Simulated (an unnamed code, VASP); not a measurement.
# Two plane-wave programs on Mn3Si

The input INCAR:

```
  PREC = Accurate
  ENCUT = 520
  EDIFF = 1E-6
  ISMEAR = -1
  SIGMA = 0.05
  LREAL = False
  LASPH = True
  NELM = 150
  ALGO = Normal
  ISIF = 2
  LWAVE = False
  LCHARG = False
  ISPIN = 2
  MAGMOM = 4 4 4 0
  LORBIT = 11
  LMAXMIX = 4
  GGA = PS
  NBANDS = 34
```

KPOINTS

```
regular mesh
0
Gamma
  8 8 8
```

POSCAR

```
Mn3Si
1.0
    0.0000000000      2.8025958570      2.8025958570
    2.8025958570      0.0000000000      2.8025958570
    2.8025958570      2.8025958570      0.0000000000
Mn Si
3 1
Direct
    0.7500000000      0.7500000000      0.7500000000
    0.2500000000      0.2500000000      0.2500000000
    0.5000000000      0.5000000000      0.5000000000
    0.0000000000      0.0000000000      0.0000000000
```

input.yaml

```yaml
crystal:
  lattice:
    - [0.0, 2.802595857, 2.802595857]
    - [2.802595857, 0.0, 2.802595857]
    - [2.802595857, 2.802595857, 0.0]
  atoms:
    - { symbol: Mn, position: [0.75, 0.75, 0.75], spin: 4.0 }
    - { symbol: Mn, position: [0.25, 0.25, 0.25], spin: 4.0 }
    - { symbol: Mn, position: [0.5, 0.5, 0.5], spin: 4.0 }
    - { symbol: Si, position: [0.0, 0.0, 0.0] }
hamiltonian:
  xc: pbesol
  pseudopotentials: { kind: paw }
magnetization:
  spin_polarized: true
kpoints:
  mp_grid: { grid: [8, 8, 8] }
scf:
  occupations: { method: fermi_dirac, width: 0.05 }
output:
  forces: true
  stress: true
  eigenvalues: true
```

Alike in both runs: task single point; functional PBEsol; k mesh 8 × 8 × 8; occupations fermi-dirac, width 0.05 eV; collinear spin.

```csv
,VASP,unnamed code
version,VASP 6.6.1,unnamed code
potentials or method,"VASP PAW PBE potentials, release 64 (Mn_pv, Si)",unnamed-code PAW
plane-wave cutoff (eV),520,420
valence electrons in the cell,43,49
```

The unnamed code gave:

```
gap on the k mesh at the Fermi level (eV)                     : none
pressure (GPa)                                                : -4.7
net moment per atom (μB)                                      : 0.26
size of the moment on the site where the two differ most (μB) : 2.27
```

**Question.** Estimate VASP's values.

**Answer.** gap on the k mesh at the Fermi level (eV): none; pressure (GPa): -4.4; net moment per atom (μB): 0.26; size of the moment on the site where the two differ most (μB): 2.36.

VASP's potentials were made for PBE, not for PBEsol. Site moments also hang on the region over which each program counts them. A gap of «none» marks a metal or a gap that the smearing closes. With one functional, cell and mesh, what is left measures potentials, basis and numerics. VASP's potentials hold 43 valence electrons a cell and the unnamed code's 49, so a difference there can come from the potentials and not from the codes.

Cost of the runs:

|  | VASP | unnamed code |
| --- | --- | --- |
| wall time | not given | 8.7 s |
| run on | 1 core | 1 thread |
| processor | AMD EPYC 9R45 (Zen 5) | Intel Xeon at 2.3 GHz |
| launch command | `mpirun -np 1 vasp_std > vasp.out` | `dft run input.yaml --threads 1 --pin off --max-ram 3584MiB --backend cpu --events-out ev --progress --plain --runs-dir out` |

Each run was timed once on a host shared with other jobs, which can slow it. A time includes anything else that the run computed. The unnamed code was a development build.
